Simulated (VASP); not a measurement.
Here is a VASP 6.6.1 calculation.

File INCAR:

```
PREC     = Accurate       # precision mode
ENCUT    = 500            # plane-wave cutoff, eV
EDIFF    = 1E-6           # SCF threshold, eV
ISMEAR   = 0              # smearing method
SIGMA    = 0.1            # smearing width, eV
LREAL    = F              # projectors in reciprocal space
LASPH    = T              # aspherical terms in the spheres
NELM     = 120            # most SCF steps
ALGO     = Normal         # electronic algorithm
ISIF     = 2              # what is computed and relaxed
LWAVE    = F              # write WAVECAR
LCHARG   = F              # write CHGCAR
GGA      = PE             # functional
NBANDS   = 19             # bands
GGA_COMPAT= F
```

File KPOINTS:

```
Automatic mesh
0
Gamma
  6 4 4
```

The input POSCAR:

```
Hg
1.0
    3.4257283800      0.0000000000      0.0000000000
    0.0000000000      4.4382743200      0.0000000000
    0.0000000000      0.0000000000      6.0632311100
Hg
2
Direct
    0.0000000000      0.0000000000      0.4540547200
    0.5000000000      0.5000000000      0.5459452800
```

Potentials or basis: VASP PAW PBE potentials, release 64 (Hg).

The run is started by

```sh
$ cat potpaw_PBE.64/Hg/POTCAR > POTCAR
$ mpirun -np 1 vasp_std > vasp.out
```

Task: Predict the largest force.

Result: 0.150 eV/Å.

Task: What does it give for the band gap on the k mesh?

Result: Zero (bands 12 and 13 overlap by 0.52 eV).

Task: Predict the pressure.

Result: 4.2 GPa.

Forces on the atoms (eV/Å):
```
Hg   0.000  0.000 -0.150
Hg   0.000  0.000  0.150
```

Caveat: the stress differs along the axes, from -0 to 7 GPa; spin-orbit coupling is left out, which moves the levels of the heavy elements.

Cost: the PBE single point behind this (2 atoms in its input) took 44 s of wall time on one MPI rank of Intel Xeon Platinum 8488C (Sapphire Rapids). The host was shared with other jobs.
